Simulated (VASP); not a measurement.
# GaSb (F-43m) in VASP: a series of runs

The runs below take GaSb through single point, relaxation of cell and atoms, with PBE.

Everything below comes from runs of VASP 6.6.1. Logs are shortened: lines on timing, memory, paths and dates and some standing lists are left out, and cuts for length are marked.

## (1) The cell of the first run

The structure is cubic, space group F-43m (No. 216). The conventional cell has a = 6.215 Å, b = 6.215 Å, c = 6.215 Å, α = 90.00°, β = 90.00°, γ = 90.00°. Ga (site symmetry -43m) has 4 Sb at 2.69 Å within 3.5 Å. Sb (site symmetry -43m) has 4 Ga at 2.69 Å within 3.5 Å.

## (2) Single point, PBE

INCAR reads:

```
SYSTEM = GaSb
PREC = Accurate
ENCUT = 500
EDIFF = 1E-6
ISMEAR = 0
SIGMA = 0.01
LREAL = .FALSE.
LASPH = .TRUE.
NELM = 120
ALGO = Normal
ISIF = 2
LWAVE = .FALSE.
LCHARG = .FALSE.
GGA = PE
NBANDS = 16
GGA_COMPAT = .FALSE.
```

KPOINTS reads:

```
Automatic mesh
0
G
  10 10 10
  0 0 0
```

POSCAR reads:

```
GaSb
1.0
    0.0000000000      3.1075696701      3.1075696701
    3.1075696701      0.0000000000      3.1075696701
    3.1075696701      3.1075696701      0.0000000000
Ga Sb
1 1
Direct
    0.0000000000      0.0000000000      0.0000000000
    0.2500000000      0.2500000000      0.2500000000
```

Potentials or basis: VASP PAW PBE potentials, release 64 (Ga_d, Sb).

The run is started by

```console
> cat potpaw_PBE.64/Ga_d/POTCAR potpaw_PBE.64/Sb/POTCAR > POTCAR
> mpirun -np 1 vasp_std > vasp.out
```

OUTCAR:

```text
SYSTEM = GaSb
   PREC = Accurate
   ENCUT = 500
   EDIFF = 1E-6
   ISMEAR = 0
   LREAL = .FALSE.
   LASPH = .TRUE.
   NELM = 120
   ISIF = 2
   GGA = PE

 ion  position               nearest neighbor table
   1  0.000  0.000  0.000-   2 2.69   2 2.69   2 2.69   2 2.69
   2  0.250  0.250  0.250-   1 2.69   1 2.69   1 2.69   1 2.69

  LATTYP: Found a face centered cubic cell.
 ALAT       =     6.2151393402

  Lattice vectors:

 A1 = (   0.0000000000,   3.1075696701,   3.1075696701)
 A2 = (   3.1075696701,   0.0000000000,   3.1075696701)
 A3 = (   3.1075696701,   3.1075696701,   0.0000000000)

Analysis of symmetry for initial positions (statically):
=====================================================================
 Subroutine PRICEL returns:
 Original cell was already a primitive cell.

 Routine SETGRP: Setting up the symmetry group for a
 face centered cubic supercell.

 Subroutine GETGRP returns: Found 24 space group operations
 (whereof 24 operations were pure point group operations)
 out of a pool of 48 trial point group operations.

The static configuration has the point symmetry T_d .

Analysis of symmetry for dynamics (positions and initial velocities):
=====================================================================
 Subroutine PRICEL returns:
 Original cell was already a primitive cell.

 Routine SETGRP: Setting up the symmetry group for a
 face centered cubic supercell.

 Subroutine GETGRP returns: Found 24 space group operations
 (whereof 24 operations were pure point group operations)
 out of a pool of 48 trial point group operations.

The dynamic configuration has the point symmetry T_d .

 Subroutine INISYM returns: Found 24 space group operations
 (whereof 24 operations are pure point group operations),
 and found     1 'primitive' translations

----------------------------------------------------------------------------------------

                                     Primitive cell

  volume of cell :      60.0195

  direct lattice vectors                    reciprocal lattice vectors
     0.000000000  3.107569670  3.107569670    -0.160897439  0.160897439  0.160897439
     3.107569670  0.000000000  3.107569670     0.160897439 -0.160897439  0.160897439
     3.107569670  3.107569670  0.000000000     0.160897439  0.160897439 -0.160897439

  length of vectors
     4.394767173  4.394767173  4.394767173     0.278682538  0.278682538  0.278682538

  position of ions in fractional coordinates (direct lattice)
     0.000000000  0.000000000  0.000000000
     0.250000000  0.250000000  0.250000000

  ion indices of the primitive-cell ions
   primitive index   ion index
                 1           1
                 2           2

----------------------------------------------------------------------------------------

 KPOINTS: Automatic mesh

Automatic generation of k-mesh.
 Grid dimensions read from file:
 generate k-points for:   10   10   10

 Generating k-lattice:

  Cartesian coordinates                     Fractional coordinates (reciprocal lattice)
    -0.016089744  0.016089744  0.016089744     0.100000000  0.000000000  0.000000000
     0.016089744 -0.016089744  0.016089744     0.000000000  0.100000000  0.000000000
     0.016089744  0.016089744 -0.016089744     0.000000000  0.000000000  0.100000000

  Length of vectors
     0.027868254  0.027868254  0.027868254

  Shift w.r.t. Gamma in fractional coordinates (k-lattice)
     0.000000000  0.000000000  0.000000000

 Subroutine IBZKPT returns following result:
 ===========================================

 Found     47 irreducible k-points:

 Following reciprocal coordinates:
            Coordinates               Weight
  0.000000  0.000000  0.000000      1.000000
  0.100000  0.000000  0.000000      8.000000
  0.200000  0.000000  0.000000      8.000000
  0.300000  0.000000  0.000000      8.000000
  0.400000  0.000000  0.000000      8.000000
  0.500000  0.000000  0.000000      4.000000
[... 16 lines left out ...]
  0.300000  0.300000  0.000000      6.000000
  0.400000  0.300000  0.000000     24.000000
 [... further k-points ...]
   k-points           NKPTS =     47   k-points in BZ     NKDIM =     47   number of bands    NBANDS=     16
   number of dos      NEDOS =    301   number of ions     NIONS =      2
   total plane-waves  NPLWV =  32768
   dimension x,y,z NGX =    32 NGY =   32 NGZ =   32
   dimension x,y,z NGXF=    64 NGYF=   64 NGZF=   64
   ions per type =               1   1
   NGX,Y,Z   is equivalent  to a cutoff of  12.11, 12.11, 12.11 a.u.
   NGXF,Y,Z  is equivalent  to a cutoff of  24.21, 24.21, 24.21 a.u.
 SYSTEM =  GaSb
   PREC   = accura    normal or accurate (medium, high low for compatibility)
   ISTART =      0    job   : 0-new  1-cont  2-samecut
   ICHARG =      2    charge: 1-file 2-atom 10-const
   ISPIN  =      1    spin polarized calculation?
   LNONCOLLINEAR =      F non collinear calculations
   LSORBIT =      F    spin-orbit coupling
   LASPH  =      T    aspherical Exc in radial PAW
   ENCUT  =  500.0 eV  36.75 Ry    6.06 a.u.   8.01  8.01  8.01*2*pi/ulx,y,z
   NELM   =    120;   NELMIN=  2; NELMDL= -5     # of ELM steps
   EDIFF  = 0.1E-05   stopping-criterion for ELM
   LREAL  =      F    real-space projection
   EDIFFG = 0.1E-04   stopping-criterion for IOM
   NSW    =      0    number of steps for IOM
   IBRION =     -1    ionic relax: 0-MD 1-quasi-New 2-CG
   NFREE  =      0    steps in history (QN), initial steepest desc. (CG)
   ISIF   =      2    stress and relaxation
   ISYM   =      2    0-nonsym 1-usesym 2-fastsym
   POTIM  = 0.5000    time-step for ionic-motion
   TEBEG  =    0.0;   TEEND  =   0.0 temperature during run
   PSTRESS=    0.0 pullay stress
   NELECT =      18.0000    total number of electrons
   NUPDOWN=      -1.0000    fix difference up-down
   EMIN   =  10.00;   EMAX   =-10.00  energy-range for DOS
   EFERMI =   0.00;   METHOD = LEGACY
   ISMEAR =     0;   SIGMA  =   0.01  broadening in eV -4-tet -1-fermi 0-gaus
   EFERMI_NEDOS =   21; number of points for ismear=-14 and -15
   IALGO  =     38    algorithm
   IMIX   =      4    mixing-type and parameters
     AMIX     =   0.40;   BMIX     =  1.00
     AMIX_MAG =   1.60;   BMIX_MAG =  1.00
  volume/ion in A,a.u.               =      30.01       202.52
  Fermi-wavevector in a.u.,A,eV,Ry     =   1.095809  2.070778 16.337835  1.200797
  Thomas-Fermi vector in A             =   2.232139
   LORBIT       =      0    0 simple, 1 ext, 2 COOP (PROOUT), +10 PAW based schemes
   GGA     = PE    functional components
   LHFCALC =     F    Hartree Fock is set to
   AEXX    =    0.0000 exact exchange contribution
   IVDW    =     0    specifies the selected vdW correction
   LEPSILON=     F    determine dielectric tensor
   LRPA    =     F    only Hartree local field effects (RPA)
 non-spin polarized calculation
 Gauss-broadening in eV      SIGMA  =   0.01
  energy-cutoff  :      500.00
  volume of cell :       60.02
 maximum number of plane-waves:      1540
   NGX = 17   NGY = 17   NGZ = 17

 number of electron      18.0000015 magnetization

 Free energy of the ion-electron system (eV)
  ---------------------------------------------------
  ext. energy  EPLUGINS =         0.00000000
  ---------------------------------------------------
  free energy    TOTEN  =        -7.37149575 eV

  energy without entropy =       -7.37148033  energy(sigma->0) =       -7.37148804

 E-fermi :   4.4017     XC(G=0):  -8.8843

 val. band max:        4.3986637895   @ k =   0.0000   0.0000   0.0000
 cond. band min:       4.7079294001   @ k =   0.5000   0.0000   0.0000
 fundamental gap:      0.3092656106
 Fermi energy:         4.4017093205

 k-point     1 :       0.0000    0.0000    0.0000
  band No.  band energies     occupation
      1     -10.5486      2.00000
      2     -10.5486      2.00000
      3     -10.5486      2.00000
      4     -10.5058      2.00000
      5     -10.5058      2.00000
      6      -6.7590      2.00000
[... 8 lines left out ...]
     15      12.9009      0.00000
     16      12.9009      0.00000

 k-point     2 :       0.1000    0.0000    0.0000
  band No.  band energies     occupation
      1     -10.5508      2.00000
      2     -10.5476      2.00000
      3     -10.5476      2.00000
      4     -10.5059      2.00000
      5     -10.5059      2.00000
      6      -6.6622      2.00000
[... 8 lines left out ...]
     15      12.3108      0.00000
     16      12.3108      0.00000

 k-point     3 :       0.2000    0.0000    0.0000
  band No.  band energies     occupation
      1     -10.5565      2.00000
      2     -10.5451      2.00000
      3     -10.5451      2.00000
      4     -10.5060      2.00000
      5     -10.5060      2.00000
      6      -6.3810      2.00000
[... 8 lines left out ...]
     15      11.9003      0.00000
     16      11.9003      0.00000

 k-point     4 :       0.3000    0.0000    0.0000
  band No.  band energies     occupation
      1     -10.5635      2.00000
      2     -10.5423      2.00000
      3     -10.5423      2.00000
      4     -10.5060      2.00000
      5     -10.5060      2.00000
      6      -5.9529      2.00000
[... 8 lines left out ...]
     15      12.1776      0.00000
     16      12.1776      0.00000
[... 324 lines left out ...]
 k-point    22 :      -0.2000    0.2000    0.0000
  band No.  band energies     occupation
      1     -10.5663      2.00000
      2     -10.5412      2.00000
      3     -10.5397      2.00000
      4     -10.5073      2.00000
      5     -10.5056      2.00000
      6      -5.8001      2.00000
[... 8 lines left out ...]
     15      13.0861      0.00000
     16      13.5125      0.00000

 k-point    23 :       0.3000    0.3000    0.0000
  band No.  band energies     occupation
      1     -10.5741      2.00000
      2     -10.5352      2.00000
      3     -10.5352      2.00000
      4     -10.5116      2.00000
      5     -10.5034      2.00000
      6      -5.6504      2.00000
[... 8 lines left out ...]
     15      14.0336      0.00000
     16      14.2317      0.00000

 k-point    24 :       0.4000    0.3000    0.0000
  band No.  band energies     occupation
      1     -10.5784      2.00000
      2     -10.5331      2.00000
      3     -10.5327      2.00000
      4     -10.5125      2.00000
      5     -10.5031      2.00000
      6      -5.2550      2.00000
[... 8 lines left out ...]
     15      14.5833      0.00000
     16      14.6440      0.00000

 [... further k-points ...]
[... 5 lines left out ...]
  --------------------------------------------------------------------------------------
  -------------------------------------------------------------------------------------
  Total        0.0154620      0.0154620      0.0154620      0.0000000      0.0000000     -0.0000000
  in kB        0.4127463      0.4127463      0.4127463      0.0000000      0.0000000     -0.0000000
  external PRESSURE =       0.4127463 kB  Pullay stress =       0.0000000 kB

 VOLUME and BASIS-vectors are now :
 -----------------------------------------------------------------------------
  energy-cutoff  :      500.00
  volume of cell :       60.02
      direct lattice vectors                 reciprocal lattice vectors
     0.000000000  3.107569670  3.107569670    -0.160897439  0.160897439  0.160897439
     3.107569670  0.000000000  3.107569670     0.160897439 -0.160897439  0.160897439
     3.107569670  3.107569670  0.000000000     0.160897439  0.160897439 -0.160897439

 POSITION                                       TOTAL-FORCE (eV/Angst)
 -----------------------------------------------------------------------------------
      0.00000      0.00000      0.00000         0.000000      0.000000      0.000000
      1.55378      1.55378      1.55378        -0.000000     -0.000000     -0.000000
 -----------------------------------------------------------------------------------
    total drift:                                0.000001      0.000001      0.000001

  FREE ENERGIE OF THE ION-ELECTRON SYSTEM (eV)
  ---------------------------------------------------
  free  energy   TOTEN  =        -7.3714957515 eV

  energy  without entropy=       -7.3714803253  energy(sigma->0) =       -7.37148804
```

It took 46 s on 1 thread of Intel Xeon 8481C, shared host; peak memory 0.2 GiB.

What came out:

- Free energy: -7.3715 eV
- Pressure: 0.0 GPa
- Band gap on the k mesh: zero (filled and empty bands touch)

Caveat: semilocal functionals underestimate gaps, and a narrow one can read as zero; spin-orbit coupling is left out, which moves the levels of the heavy elements.

## (3) Relaxation of cell and atoms, PBE

INCAR reads:

```
SYSTEM = GaSb
PREC = Accurate
ENCUT = 500
EDIFF = 1E-7
ISMEAR = 0
SIGMA = 0.1
LREAL = .FALSE.
LASPH = .TRUE.
NELM = 120
ALGO = Normal
ISIF = 3
LWAVE = .FALSE.
LCHARG = .FALSE.
GGA = PE
IBRION = 2
NSW = 100
EDIFFG = -0.002
GGA_COMPAT = .FALSE.
NELMIN = 4
```

KPOINTS is that of step 2.

POSCAR is that of step 2.

Potentials or basis: VASP PAW PBE potentials, release 64 (Ga_d, Sb).

The run is started by

```console
> cat potpaw_PBE.64/Ga_d/POTCAR potpaw_PBE.64/Sb/POTCAR > POTCAR
> mpirun -np 1 vasp_std > vasp.out
```

Wall time 66 s (1 thread of Intel Xeon 8481C, shared host); peak memory 0.2 GiB.

It converged, with:

```
Free energy                           : -7.3716 eV
Relaxed volume                        : 30.04 Å³/atom
Relaxed cell                          : a = 4.396 Å, b = 4.396 Å, c = 4.396 Å, α = 60.00°, β = 60.00°, γ = 60.00°
Space group after relaxing (to 0.1 Å) : F-43m (No. 216)
Energy gained by relaxing             : 0.0 meV/atom
Ionic steps                           : 2
Pressure after relaxing               : 0.0 GPa
Band gap on the k mesh                : zero (filled and empty bands touch)
```

Final structure:
```
Ga Sb
1.0
     0.00000    3.10863    3.10863
     3.10863    0.00000    3.10863
     3.10863    3.10863    0.00000
Ga Sb
1 1
Direct
  0.00000 0.00000 0.00000
  0.25000 0.25000 0.25000
```

Levels at points of the mesh, in eV from the Fermi level:
```tsv
k point	band 6	band 7	band 8	band 9	band 10	band 11	band 12	band 13
(0.00, 0.00, 0.00)	-11.19	-0.34	-0.04	-0.04	-0.04	2.75	2.75	2.75
(0.50, 0.00, 0.00)	-9.68	-6.17	-1.11	-1.11	0.27	3.71	3.71	6.46
(0.50, 0.50, 0.00)	-8.92	-6.63	-2.44	-2.44	0.92	1.31	8.34	8.34
```

Caveat: semilocal functionals underestimate gaps, and a narrow one can read as zero; spin-orbit coupling is left out, which moves the levels of the heavy elements.

## (4) Relaxation of cell and atoms, PBE

This run uses another cell than the first one, of 28.32 Å³/atom.

Edit INCAR of step 3 so:

```diff
@@ -5,3 +5,3 @@
 ISMEAR = 0
-SIGMA = 0.1
+SIGMA = 0.01
 LREAL = .FALSE.
```

KPOINTS reads:

```
Automatic mesh
0
G
  8 8 8
  0 0 0
```

POSCAR reads:

```
GaSb
1.0
    0.0000000000      3.0480000000      3.0480000000
    3.0480000000      0.0000000000      3.0480000000
    3.0480000000      3.0480000000      0.0000000000
Ga Sb
1 1
Direct
    0.0000000000      0.0000000000      0.0000000000
    0.2500000000      0.2500000000      0.2500000000
```

The run is started by

```console
> cat potpaw_PBE.64/Ga_d/POTCAR potpaw_PBE.64/Sb/POTCAR > POTCAR
> mpirun -np 1 vasp_std > vasp.out
```

Wall time 2.4 min (1 thread of Intel Xeon 8481C, shared host); peak memory 0.2 GiB.

The run converged. Its results:

* Free energy: -7.3661 eV
* Relaxed volume: 30.04 Å³/atom
* Relaxed cell: a = 4.396 Å, b = 4.396 Å, c = 4.396 Å, α = 60.00°, β = 60.00°, γ = 60.00°
* Space group after relaxing (to 0.1 Å): F-43m (No. 216)
* Energy gained by relaxing: 15.3 meV/atom
* Ionic steps: 19
* Pressure after relaxing: 0.0 GPa
* Band gap on the k mesh: zero (filled and empty bands touch)

Step by step:
```
step  energy change (eV)  largest force (eV/Å)  pressure (GPa)  volume (Å³)
   1              0.0000                0.0000            2.98        56.63
   2             -0.0283                0.0000           -0.71        61.07
   3             -0.0306                0.0000           -0.04        60.07
   4             -0.0306                0.0000            0.05        60.00
   5             -0.0306                0.0000            0.05        60.00
   6             -0.0306                0.0000            0.04        60.01
   7             -0.0306                0.0000            0.05        60.01
   8             -0.0306                0.0000            0.05        60.01
   9             -0.0306                0.0000            0.05        60.01
  10             -0.0306                0.0000            0.05        60.01
  11             -0.0306                0.0000            0.05        60.01
  12             -0.0306                0.0000            0.04        60.01
  13             -0.0306                0.0000            0.03        60.02
  14             -0.0306                0.0000            0.02        60.03
  15             -0.0306                0.0000            0.01        60.06
  16             -0.0306                0.0000           -0.03        60.11
  17             -0.0306                0.0000            0.02        60.07
  18             -0.0306                0.0000           -0.02        60.09
  19             -0.0306                0.0000            0.01        60.08
```

Final structure:
```cif
data_structure
_symmetry_space_group_name_H-M 'P 1'
_symmetry_Int_Tables_number 1
_cell_length_a 4.3963
_cell_length_b 4.3963
_cell_length_c 4.3963
_cell_angle_alpha 60.000
_cell_angle_beta 60.000
_cell_angle_gamma 60.000
_cell_volume 60.08
loop_
_atom_site_label
_atom_site_type_symbol
_atom_site_fract_x
_atom_site_fract_y
_atom_site_fract_z
_atom_site_occupancy
Ga1 Ga 0.00000 0.00000 0.00000 1
Sb1 Sb 0.25000 0.25000 0.25000 1
```

Levels at points of the mesh, in eV from the Fermi level:
```csv
k point,band 5,band 6,band 7,band 8,band 9,band 10,band 11,band 12,band 13
"(0.00, 0.00, 0.00)",-14.91,-11.15,-0.30,0.00,0.00,0.00,2.78,2.78,2.78
"(0.50, 0.00, 0.00)",-14.91,-9.65,-6.14,-1.08,-1.08,0.30,3.74,3.74,6.49
"(0.50, 0.50, 0.00)",-14.90,-8.89,-6.60,-2.41,-2.41,0.95,1.34,8.37,8.37
```

Caveat: semilocal functionals underestimate gaps, and a narrow one can read as zero; spin-orbit coupling is left out, which moves the levels of the heavy elements.

## (5) Single point, PBE

This run uses another cell than the first one, of 28.32 Å³/atom.

INCAR reads:

```
PREC = Accurate
ENCUT = 500
EDIFF = 1E-6
ISMEAR = 0
SIGMA = 0.1
LREAL = F
LASPH = T
NELM = 120
ALGO = Normal
ISIF = 2
LWAVE = F
LCHARG = T
GGA = PE
LELF = T
LVHAR = T
NBANDS = 16
GGA_COMPAT = F
```

KPOINTS reads:

```
regular mesh
0
Gamma
  6 6 6
```

POSCAR is that of step 4.

The run is started by

```console
> cat potpaw_PBE.64/Ga_d/POTCAR potpaw_PBE.64/Sb/POTCAR > POTCAR
> mpirun -np 1 vasp_std > vasp.out
```

It took 13 s on 1 thread of Intel Xeon 8481C, shared host; peak memory 0.18 GiB.

Results (log left out):

- Free energy: -7.3110 eV
- Pressure: 3.0 GPa
- Band gap on the k mesh: 0.11 eV

Levels at points of the mesh, in eV from the valence-band top:
| k point | band 5 | band 6 | band 7 | band 8 | band 9 | band 10 | band 11 | band 12 | band 13 | band 14 |
| --- | --- | --- | --- | --- | --- | --- | --- | --- | --- | --- |
| (0.00, 0.00, 0.00) | -15.01 | -11.55 | 0.00 | 0.00 | 0.00 | 0.11 | 2.77 | 2.77 | 2.77 | 5.82 |
| (0.50, 0.00, 0.00) | -15.01 | -9.90 | -6.42 | -1.17 | -1.17 | 0.42 | 3.74 | 3.74 | 6.46 | 9.43 |
| (0.50, 0.50, 0.00) | -15.01 | -9.05 | -6.87 | -2.61 | -2.61 | 0.89 | 1.23 | 8.75 | 8.75 | 10.16 |

Caveat: the cell stands under pressure; semilocal functionals underestimate gaps, and a narrow one can read as zero; spin-orbit coupling is left out, which moves the levels of the heavy elements.

## (6) Overview

```csv
task,cell,k mesh,smearing,gap on the mesh (eV),pressure (GPa),relaxed volume (Å³/atom)
single point,"a = 4.395 Å, angles 60.0°, 2 atoms",10 × 10 × 10,gaussian 0.01 eV,none,0.0,-
relaxation of cell and atoms,"relaxed from a = 4.395 Å, angles 60.0°, 2 atoms",10 × 10 × 10,gaussian 0.1 eV,none,0.0,30.04
relaxation of cell and atoms,"relaxed from a = 4.311 Å, angles 60.0°, 2 atoms",8 × 8 × 8,gaussian 0.01 eV,none,0.0,30.04
single point,"a = 4.311 Å, angles 60.0°, 2 atoms",6 × 6 × 6,gaussian 0.1 eV,0.11,3.0,-
```

Alike in all rows: level PBE; potentials or basis VASP PAW PBE potentials, release 64 (Ga_d, Sb); no spin polarisation; cutoff (eV) 500.

Caveats: semilocal functionals underestimate gaps, and a narrow one can read as zero; spin-orbit coupling is left out, which moves the levels of the heavy elements; the cell stands under pressure (at least some runs).

Absolute energies hang on the potentials; compare differences alone.

The gap in the log of VASP goes by the Fermi energy; the results here count the filled bands.